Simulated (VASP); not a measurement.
# Ba (P6_3/mmc) in VASP: further runs

The runs below take Ba through relaxation of cell and atoms, single point, with LDA.

Program: VASP 6.6.1. These are calculated values, not measurements. Logs are shortened: lines on timing, memory, paths and dates and some standing lists are left out, and cuts for length are marked.

### 1 The cell of the first run

It takes space group P6_3/mmc (No. 194, hexagonal). The conventional cell has a = 4.470 Å, b = 4.470 Å, c = 7.300 Å, α = 90.00°, β = 90.00°, γ = 120.00°. Within 5.9 Å of Ba (site symmetry -6m2) lie 12 Ba at 4.47 Å.

This isn't the form of Ba at room conditions, which is bcc.

### 2 Relaxation of cell and atoms, LDA

File INCAR:

```
SYSTEM = Ba
  PREC = Accurate
  ENCUT = 500
  EDIFF = 1E-7
  ISMEAR = -1
  SIGMA = 0.1
  LREAL = .FALSE.
  LASPH = .TRUE.
  NELM = 120
  ALGO = Normal
  ISIF = 3
  LWAVE = .FALSE.
  LCHARG = .FALSE.
  IBRION = 2
  NSW = 60
  EDIFFG = -0.03
  GGA_COMPAT = .FALSE.
  NELMIN = 4
```

File KPOINTS:

```
Automatic mesh
0
G
  6 6 3
  0 0 0
```

File POSCAR:

```
Ba
1.0
    4.4700000000      0.0000000000      0.0000000000
   -2.2350000000      3.8711335549      0.0000000000
    0.0000000000      0.0000000000      7.2995100000
Ba
2
Direct
    0.3333333333      0.6666666667      0.2500000000
    0.6666666667      0.3333333333      0.7500000000
```

Potentials or basis: VASP PAW LDA potentials, release 64 (Ba_sv).

Command:

```bash
> cat potpaw_LDA.64/Ba_sv/POTCAR > POTCAR
> mpirun -np 1 vasp_std > vasp.out
```

OUTCAR:

```text
SYSTEM = Ba
   PREC = Accurate
   ENCUT = 500
   EDIFF = 1E-7
   ISMEAR = -1
   LREAL = .FALSE.
   LASPH = .TRUE.
   NELM = 120
   ISIF = 3
   IBRION = 2
   NSW = 60
   EDIFFG = -0.03
   NELMIN = 4

 ion  position               nearest neighbor table
   1  0.333  0.667  0.250-   2 4.47   2 4.47   2 4.47   2 4.47   2 4.47   2 4.47
   2  0.667  0.333  0.750-   1 4.47   1 4.47   1 4.47   1 4.47   1 4.47   1 4.47

  LATTYP: Found a hexagonal cell.
 ALAT       =     4.4700000000
 C/A-ratio  =     1.6330000000

  Lattice vectors:

 A1 = (   4.4700000000,   0.0000000000,   0.0000000000)
 A2 = (  -2.2350000000,   3.8711335549,   0.0000000000)
 A3 = (   0.0000000000,   0.0000000000,   7.2995100000)

Analysis of symmetry for initial positions (statically):
=====================================================================
 Subroutine PRICEL returns:
 Original cell was already a primitive cell.

 Routine SETGRP: Setting up the symmetry group for a
 hexagonal supercell.

 Subroutine GETGRP returns: Found 24 space group operations
 (whereof 12 operations were pure point group operations)
 out of a pool of 24 trial point group operations.

The static configuration has the point symmetry D_3d.
 The point group associated with its full space group is D_6h.

Analysis of symmetry for dynamics (positions and initial velocities):
=====================================================================
 Subroutine PRICEL returns:
 Original cell was already a primitive cell.

 Routine SETGRP: Setting up the symmetry group for a
 hexagonal supercell.

 Subroutine GETGRP returns: Found 24 space group operations
 (whereof 12 operations were pure point group operations)
 out of a pool of 24 trial point group operations.

The dynamic configuration has the point symmetry D_3d.
 The point group associated with its full space group is D_6h.

 Subroutine INISYM returns: Found 24 space group operations
 (whereof 12 operations are pure point group operations),
 and found     1 'primitive' translations

----------------------------------------------------------------------------------------

                                     Primitive cell

  volume of cell :     126.3105

  direct lattice vectors                    reciprocal lattice vectors
     4.470000000  0.000000000  0.000000000     0.223713647  0.129161134  0.000000000
    -2.235000000  3.871133555  0.000000000     0.000000000  0.258322268  0.000000000
     0.000000000  0.000000000  7.299510000     0.000000000  0.000000000  0.136995497

  length of vectors
     4.470000000  4.470000000  7.299510000     0.258322268  0.258322268  0.136995497

  position of ions in fractional coordinates (direct lattice)
     0.333333333  0.666666667  0.250000000
     0.666666667  0.333333333  0.750000000

  ion indices of the primitive-cell ions
   primitive index   ion index
                 1           1
                 2           2

----------------------------------------------------------------------------------------

 KPOINTS: Automatic mesh

Automatic generation of k-mesh.
 Grid dimensions read from file:
 generate k-points for:    6    6    3

 Generating k-lattice:

  Cartesian coordinates                     Fractional coordinates (reciprocal lattice)
     0.037285608  0.021526856  0.000000000     0.166666667  0.000000000  0.000000000
     0.000000000  0.043053711  0.000000000     0.000000000  0.166666667  0.000000000
     0.000000000  0.000000000  0.045665166     0.000000000  0.000000000  0.333333333

  Length of vectors
     0.043053711  0.043053711  0.045665166

  Shift w.r.t. Gamma in fractional coordinates (k-lattice)
     0.000000000  0.000000000  0.000000000

 Subroutine IBZKPT returns following result:
 ===========================================

 Found     14 irreducible k-points:

 Following reciprocal coordinates:
            Coordinates               Weight
  0.000000  0.000000  0.000000      1.000000
  0.166667  0.000000  0.000000      6.000000
  0.333333  0.000000  0.000000      6.000000
  0.500000 -0.000000  0.000000      3.000000
  0.166667  0.166667  0.000000      6.000000
  0.333333  0.166667  0.000000     12.000000
  0.333333  0.333333  0.000000      2.000000
  0.000000  0.000000  0.333333      2.000000
  0.166667  0.000000  0.333333     12.000000
  0.333333  0.000000  0.333333     12.000000
  0.500000 -0.000000  0.333333      6.000000
  0.166667  0.166667  0.333333     12.000000
  0.333333  0.166667  0.333333     24.000000
  0.333333  0.333333  0.333333      4.000000
   k-points           NKPTS =     14   k-points in BZ     NKDIM =     14   number of bands    NBANDS=     14
   number of dos      NEDOS =    301   number of ions     NIONS =      2
   total plane-waves  NPLWV =  69984
   dimension x,y,z NGX =    36 NGY =   36 NGZ =   54
   dimension x,y,z NGXF=    72 NGYF=   72 NGZF=  108
   ions per type =               2
   NGX,Y,Z   is equivalent  to a cutoff of  13.39, 13.39, 12.30 a.u.
   NGXF,Y,Z  is equivalent  to a cutoff of  26.78, 26.78, 24.60 a.u.
 SYSTEM =  Ba
   PREC   = accura    normal or accurate (medium, high low for compatibility)
   ISTART =      0    job   : 0-new  1-cont  2-samecut
   ICHARG =      2    charge: 1-file 2-atom 10-const
   ISPIN  =      1    spin polarized calculation?
   LNONCOLLINEAR =      F non collinear calculations
   LSORBIT =      F    spin-orbit coupling
   LASPH  =      T    aspherical Exc in radial PAW
   ENCUT  =  500.0 eV  36.75 Ry    6.06 a.u.   8.15  8.15 13.31*2*pi/ulx,y,z
   NELM   =    120;   NELMIN=  4; NELMDL= -5     # of ELM steps
   EDIFF  = 0.1E-06   stopping-criterion for ELM
   LREAL  =      F    real-space projection
   EDIFFG = -.3E-01   stopping-criterion for IOM
   NSW    =     60    number of steps for IOM
   IBRION =      2    ionic relax: 0-MD 1-quasi-New 2-CG
   NFREE  =      1    steps in history (QN), initial steepest desc. (CG)
   ISIF   =      3    stress and relaxation
   ISYM   =      2    0-nonsym 1-usesym 2-fastsym
   POTIM  = 0.5000    time-step for ionic-motion
   TEBEG  =    0.0;   TEEND  =   0.0 temperature during run
   PSTRESS=    0.0 pullay stress
   NELECT =      20.0000    total number of electrons
   NUPDOWN=      -1.0000    fix difference up-down
   EMIN   =  10.00;   EMAX   =-10.00  energy-range for DOS
   EFERMI =   0.00;   METHOD = LEGACY
   ISMEAR =    -1;   SIGMA  =   0.10  broadening in eV -4-tet -1-fermi 0-gaus
   EFERMI_NEDOS =   21; number of points for ismear=-14 and -15
   IALGO  =     38    algorithm
   IMIX   =      4    mixing-type and parameters
     AMIX     =   0.40;   BMIX     =  1.00
     AMIX_MAG =   1.60;   BMIX_MAG =  1.00
  volume/ion in A,a.u.               =      63.16       426.19
  Fermi-wavevector in a.u.,A,eV,Ry     =   0.885670  1.673673 10.672553  0.784411
  Thomas-Fermi vector in A             =   2.006734
   LORBIT       =      0    0 simple, 1 ext, 2 COOP (PROOUT), +10 PAW based schemes
   GGA     = CA    functional components
   LHFCALC =     F    Hartree Fock is set to
   AEXX    =    0.0000 exact exchange contribution
   IVDW    =     0    specifies the selected vdW correction
   LEPSILON=     F    determine dielectric tensor
   LRPA    =     F    only Hartree local field effects (RPA)
 conjugate gradient relaxation of ions
 non-spin polarized calculation
  energy-cutoff  :      500.00
  volume of cell :      126.31
 maximum number of plane-waves:      3224
 NGX is ok and might be reduce to    36

--------------------------------------- Ionic step        1  -------------------------------------------

 number of electron      20.0000001 magnetization

 Free energy of the ion-electron system (eV)
  ---------------------------------------------------
  ext. energy  EPLUGINS =         0.00000000
  ---------------------------------------------------
  free energy    TOTEN  =        -4.46126942 eV

  energy without entropy =       -4.35027166  energy(sigma->0) =       -4.40577054

------------------------ aborting loop because EDIFF is reached ----------------------------------------

  FORCE on cell =-STRESS in cart. coord.  units (eV):
  Direction    XX          YY          ZZ          XY          YZ          ZX
  --------------------------------------------------------------------------------------
  -------------------------------------------------------------------------------------
  Total       -0.9629095     -0.9629095     -0.9442153      0.0000000      0.0000000      0.0000000
  in kB      -12.2139649    -12.2139649    -11.9768392      0.0000000      0.0000000      0.0000000
  external PRESSURE =     -12.1349230 kB  Pullay stress =       0.0000000 kB
[... 93 lines left out ...]
  energy  without entropy=       -4.4357464116  energy(sigma->0) =       -4.48439137

--------------------------------------- Ionic step        4  -------------------------------------------

 number of electron      20.0000001 magnetization

 Free energy of the ion-electron system (eV)
  ---------------------------------------------------
  ext. energy  EPLUGINS =         0.00000000
  ---------------------------------------------------
  free energy    TOTEN  =        -4.53343664 eV

  energy without entropy =       -4.43693313  energy(sigma->0) =       -4.48518489

 E-fermi :   1.9487     XC(G=0):  -8.1028

 val. band max:        1.8690780706   @ k =   0.3333   0.1667   0.0000
 cond. band min:       2.0295798089   @ k =   0.3333   0.3333   0.3333
 fundamental gap:      0.1605017384
 Fermi energy:         1.9487005933

 k-point     1 :       0.0000    0.0000    0.0000
  band No.  band energies     occupation
      1     -26.6376      2.00000
      2     -26.5608      2.00000
      3     -12.2352      2.00000
      4     -11.5897      2.00000
      5     -11.5897      2.00000
      6     -11.4943      2.00000
      7     -11.4943      2.00000
      8     -11.4939      2.00000
      9      -0.8693      2.00000
     10       0.9029      1.99994
     11       3.5826      0.00000
     12       3.7882      0.00000
     13       3.8147      0.00000
     14       3.8147      0.00000
[... 248 lines left out ...]
  FREE ENERGIE OF THE ION-ELECTRON SYSTEM (eV)
  ---------------------------------------------------
  free  energy   TOTEN  =        -4.5334366367 eV

  energy  without entropy=       -4.4369331339  energy(sigma->0) =       -4.48518489

 reached required accuracy - stopping structural energy minimisation
```

It took 63 s on 1 thread of Intel Xeon 8481C, shared host; peak memory 0.21 GiB.

Results:

* Free energy: -4.5334 eV
* Relaxed volume: 54.44 Å³/atom
* Relaxed cell: a = 4.253 Å, b = 4.253 Å, c = 6.952 Å, α = 90.00°, β = 90.00°, γ = 120.00°
* Space group after relaxing (to 0.1 Å): P6_3/mmc (No. 194)
* Energy gained by relaxing: 36.1 meV/atom
* Ionic steps: 4
* Pressure after relaxing: 0.0 GPa
* Band gap on the k mesh: zero (bands 10 and 11 overlap by 0.56 eV)

Step by step:
| step | energy change (eV) | largest force (eV/Å) | pressure (GPa) | volume (Å³) |
| --- | --- | --- | --- | --- |
| 1 | 0.0000 | 0.0000 | -1.21 | 126.31 |
| 2 | -0.0518 | 0.0000 | -0.71 | 117.77 |
| 3 | -0.0718 | 0.0000 | -0.11 | 110.12 |
| 4 | -0.0722 | 0.0000 | 0.00 | 108.88 |

Final structure:
```xyz
2
Lattice="4.2527 0.0000 0.0000 -2.1264 3.6830 0.0000 0.0000 0.0000 6.9516" Properties=species:S:1:pos:R:3 pbc="T T T"
Ba    0.0000    2.4553    1.7379
Ba    2.1264    1.2277    5.2137
```

Levels at points of the mesh, in eV from the Fermi level:
```tsv
k point	band 8	band 9	band 10	band 11	band 12	band 13
(0.00, 0.00, 0.00)	-13.44	-2.82	-1.05	1.63	1.84	1.87
(0.50, 0.00, 0.00)	-13.54	-0.70	-0.58	-0.29	0.99	1.61
```

Caveat: spin-orbit coupling is left out, which moves the levels of the heavy elements.

### 3 Single point, LDA

This run uses another cell than the first one, of 53.54 Å³/atom.

File INCAR:

```
SYSTEM = Ba
PREC = Accurate
ENCUT = 500
EDIFF = 1E-6
ISMEAR = -1
SIGMA = 0.1
LREAL = .FALSE.
LASPH = .TRUE.
NELM = 120
ALGO = Normal
ISIF = 2
LWAVE = .FALSE.
LCHARG = .TRUE.
LELF = .TRUE.
LVHAR = .TRUE.
NBANDS = 17
GGA_COMPAT = .FALSE.
```

File KPOINTS:

```
regular mesh
0
G
  6 6 4
  0 0 0
```

File POSCAR:

```
Ba
1.0
    4.2400984314      0.0000000000      0.0000000000
   -2.1200492157      3.6720329562      0.0000000000
    0.0000000000      0.0000000000      6.8778928820
Ba
2
Direct
    0.3333333333      0.6666666667      0.2500000000
    0.6666666667      0.3333333333      0.7500000000
```

Potentials or basis: VASP PAW LDA potentials, release 64 (Ba_sv).

Command:

```bash
> cat potpaw_LDA.64/Ba_sv/POTCAR > POTCAR
> mpirun -np 1 vasp_std > vasp.out
```

Wall time 21 s (1 thread of Intel Xeon 8481C, shared host); peak memory 0.19 GiB.

Results (log left out):

```
Free energy            : -4.5249 eV
Pressure               : 0.1 GPa
Band gap on the k mesh : zero (bands 10 and 11 overlap by 0.57 eV)
```

Levels at points of the mesh, in eV from the Fermi level:
| k point | band 6 | band 7 | band 8 | band 9 | band 10 | band 11 | band 12 | band 13 | band 14 | band 15 |
| --- | --- | --- | --- | --- | --- | --- | --- | --- | --- | --- |
| (0.00, 0.00, 0.00) | -13.42 | -13.42 | -13.42 | -2.84 | -1.07 | 1.72 | 1.86 | 1.86 | 1.88 | 2.37 |
| (0.50, 0.00, 0.00) | -13.70 | -13.61 | -13.52 | -0.71 | -0.62 | -0.31 | 1.00 | 1.66 | 1.69 | 2.20 |
| (0.00, 0.00, 0.50) | -13.47 | -13.47 | -13.47 | -1.72 | -1.72 | 1.15 | 1.15 | 1.83 | 1.83 | 1.83 |
| (0.50, 0.00, 0.50) | -13.62 | -13.61 | -13.61 | -0.90 | -0.90 | 0.41 | 0.41 | 2.09 | 2.09 | 2.86 |

Caveat: spin-orbit coupling is left out, which moves the levels of the heavy elements.

### 4 Relaxation of cell and atoms, LDA

This run uses another cell than the first one, of 54.10 Å³/atom.

File INCAR:

```
SYSTEM = Ba
  ALGO = Normal
  EDIFF = 1E-7
  EDIFFG = -0.03
  ENCUT = 500
  GGA = CA
  GGA_COMPAT = .FALSE.
  IBRION = 2
  ISIF = 3
  ISMEAR = -1
  LASPH = .TRUE.
  LCHARG = .FALSE.
  LREAL = .FALSE.
  LWAVE = .FALSE.
  NELM = 120
  NELMIN = 4
  NSW = 60
  PREC = Accurate
  SIGMA = 0.1
```

File KPOINTS:

```
k-points
0
G
  6 6 4
  0 0 0
```

File POSCAR:

```
Ba
1.0
    4.2436478058      0.0000000000      0.0000000000
   -2.1218239029      3.6751068045      0.0000000000
    0.0000000000      0.0000000000      6.9379440808
Ba
2
Direct
    0.3333333333      0.6666666667      0.2500000000
    0.6666666667      0.3333333333      0.7500000000
```

Command:

```bash
> cat potpaw_LDA.64/Ba_sv/POTCAR > POTCAR
> mpirun -np 1 vasp_std > vasp.out
```

It took 24 s on 1 thread of Intel Xeon 8481C, shared host; peak memory 0.2 GiB.

Results (log left out):

```yaml
Free_energy: -4.5250 eV
Pressure_after_relaxing: 0.0 GPa
Band_gap_on_the_k_mesh: zero (bands 10 and 11 overlap by 0.57 eV)
```

Stress tensor (GPa, compression positive):
```
 0.05  0.00  0.00
 0.00  0.05  0.00
 0.00  0.00 -0.09
```

Final structure:
```cif
data_structure
_symmetry_space_group_name_H-M 'P 1'
_symmetry_Int_Tables_number 1
_cell_length_a 4.2436
_cell_length_b 4.2436
_cell_length_c 6.9379
_cell_angle_alpha 90.000
_cell_angle_beta 90.000
_cell_angle_gamma 120.000
_cell_volume 108.20
loop_
_atom_site_label
_atom_site_type_symbol
_atom_site_fract_x
_atom_site_fract_y
_atom_site_fract_z
_atom_site_occupancy
Ba1 Ba 0.33333 0.66667 0.25000 1
Ba2 Ba 0.66667 0.33333 0.75000 1
```

Levels at points of the mesh, in eV from the Fermi level:
```csv
k point,band 6,band 7,band 8,band 9,band 10,band 11,band 12,band 13,band 14
"(0.00, 0.00, 0.00)",-13.45,-13.44,-13.44,-2.84,-1.06,1.64,1.83,1.86,1.86
"(0.50, 0.00, 0.00)",-13.71,-13.62,-13.54,-0.71,-0.60,-0.32,0.99,1.61,1.72
"(0.00, 0.00, 0.50)",-13.49,-13.49,-13.49,-1.74,-1.74,1.11,1.11,1.84,1.84
"(0.50, 0.00, 0.50)",-13.64,-13.63,-13.63,-0.89,-0.89,0.40,0.40,2.06,2.06
```

Caveat: spin-orbit coupling is left out, which moves the levels of the heavy elements.

### 5 The runs side by side

| task | cell | k mesh | gap on the mesh (eV) | pressure (GPa) | relaxed volume (Å³/atom) |
| --- | --- | --- | --- | --- | --- |
| relaxation of cell and atoms | relaxed from a = 4.470, b = 4.470, c = 7.300 Å, angles 90.0, 90.0, 120.0°, 2 atoms | 6 × 6 × 3 | none | 0.0 | 54.44 |
| single point | a = 4.240, b = 4.240, c = 6.878 Å, angles 90.0, 90.0, 120.0°, 2 atoms | 6 × 6 × 4 | none | 0.1 | - |
| relaxation of cell and atoms | relaxed from a = 4.244, b = 4.244, c = 6.938 Å, angles 90.0, 90.0, 120.0°, 2 atoms | 6 × 6 × 4 | none | 0.0 | 54.10 |

Alike in all rows: level LDA; potentials or basis VASP PAW LDA potentials, release 64 (Ba_sv); no spin polarisation; cutoff (eV) 500; smearing fermi-dirac 0.1 eV.

Caveats: spin-orbit coupling is left out, which moves the levels of the heavy elements.

Absolute energies hang on the potentials; compare differences alone.

The gap in the log of VASP goes by the Fermi energy; the results here count the filled bands.